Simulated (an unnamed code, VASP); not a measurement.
**LiTlTe2 in VASP and in the unnamed code**

```
CELL_PARAMETERS angstrom
4.59800 0.00000 0.00000
0.00000 4.59800 0.00000
0.00000 0.00000 6.47346
ATOMIC_POSITIONS crystal
Li 0.00000 0.00000 0.00000
Te 0.00000 0.50000 0.23092
Te 0.50000 0.00000 0.76908
Tl 0.50000 0.50000 0.50000
```

Alike in both runs: task single point; functional HSE06; k mesh 4 × 4 × 2; no spin polarisation.

```csv
,VASP,unnamed code
version,VASP 6.6.1,unnamed code
potentials or method,"VASP PAW PBE potentials, release 64 (Li_sv, Te, Tl_d)","plane waves, PAW"
plane-wave cutoff (eV),520,420
occupations,"gaussian, width 0.01 eV",fixed
valence electrons in the cell,28,48
```

|  | VASP | unnamed code | unnamed code less VASP |
| --- | --- | --- | --- |
| gap on the k mesh at the Fermi level (eV) | 0.72 | 0.76 | +0.039 |
| rms of the force components (eV/Å) | 0.048 | 0.043 | -0.0048 |

VASP's potentials hold 28 valence electrons a cell and the unnamed code's 48, so a difference there can come from the potentials and not from the codes. The unnamed code's warnings: stress exchange threshold loose, stress scf threshold loose.

The k mesh is coarse, so the values compare programs but aren't converged. Neither program's run includes spin-orbit coupling. Noted on VASP's run: the cutoff is under 1.25 times that of the potentials, so the pressure is a little rough.

Run times:

|  | VASP | unnamed code |
| --- | --- | --- |
| wall time | not given | 48 s |
| run on | 1 core | 4 threads |
| processor | Intel Xeon (Emerald Rapids) | Arm Neoverse N1 |
| launch command | `mpirun -np 1 vasp_std > vasp.out` | `dft run input.yaml --threads 4 --pin off --max-ram 3686MiB --backend cpu --events-out ev --progress --plain --runs-dir out` |

Each time is that of a single run on a host shared with other jobs, which can slow it. A time includes anything else that the run computed. The unnamed code was a development build.
